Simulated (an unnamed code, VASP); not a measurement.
## One calculation of Si, two programs

POSCAR

```
Si
1.0
    0.0000000000      2.1966428308      2.1966428308
    2.1966428308      0.0000000000      2.1966428308
    2.1966428308      2.1966428308      0.0000000000
Si
1
Direct
    0.0000000000      0.0000000000      0.0000000000
```

File INCAR.step1:

```
PREC = Accurate ; ENCUT = 550
ISMEAR = 0 ; SIGMA = 0.1
LREAL = False ; LASPH = True
NELM = 120 ; GGA = PE
ALGO = Normal ; EDIFF = 1E-5
LWAVE = True ; LCHARG = False
GGA_COMPAT = False ; IBRION = 2
ISIF = 3 ; EDIFFG = -0.005
NELMIN = 4 ; NSW = 100
```

Contents of INCAR.step2:

```
PREC = Accurate ; ENCUT = 550
EDIFF = 1E-7 ; ISMEAR = 0
SIGMA = 0.1 ; LREAL = False
LASPH = True ; NELM = 120
ALGO = Normal ; ISIF = 3
LWAVE = False ; LCHARG = False
METAGGA = R2SCAN ; LMIXTAU = True
IBRION = 2 ; NSW = 90
EDIFFG = -0.04 ; ISTART = 1
GGA_COMPAT = False ; NELMIN = 4
```

File KPOINTS:

```
Automatic mesh
0
Gamma
  6 6 6
```

Input for the unnamed code:

```yaml
crystal:
  lattice:
    - [0.0, 2.1966428308, 2.1966428308]
    - [2.1966428308, 0.0, 2.1966428308]
    - [2.1966428308, 2.1966428308, 0.0]
  atoms:
    - { symbol: Si, position: [0.0, 0.0, 0.0] }
basis:
  ecutwfc: 500
kpoints:
  mp_grid: { grid: [6, 6, 6] }
hamiltonian:
  xc: r2scan
scf:
  occupations: { method: gaussian, width: 0.1 }
  lower_state_search: "off"
output:
  forces: true
  stress: true
  eigenvalues: true
relax:
  adjacent_minimum: "off"
  f_tol: 0.04
  max_steps: 70
  cell: { stress_tol: 0.4 }
```

Alike in both runs: task relaxation of cell and atoms; functional r2SCAN; k mesh 6 × 6 × 6; occupations gaussian, width 0.1 eV; no spin polarisation.

|  | VASP | unnamed code |
| --- | --- | --- |
| version | VASP 6.6.1 | unnamed code |
| potentials or method | VASP PAW PBE potentials, release 64 (Si), cutoff 550 eV | scalar-relativistic, plane waves, PAW |
| valence electrons in the cell | 4 | 4 |

```csv
,VASP,unnamed code,unnamed code less VASP
"gap on the k mesh at the Fermi level, each at its own relaxed structure (eV)",none,none,-
relaxed volume (Å³/atom),13.37,13.34,-0.031
relaxed cell length with the largest relative difference (Å),2.664,2.662,-0.0021
```

VASP's potentials were made for PBE, not for r2SCAN. A gap of «none» marks a metal or a gap that the smearing closes.

The k mesh is coarse, so the values compare programs but aren't converged. Noted on VASP's run: the volume moved by over 15 %.
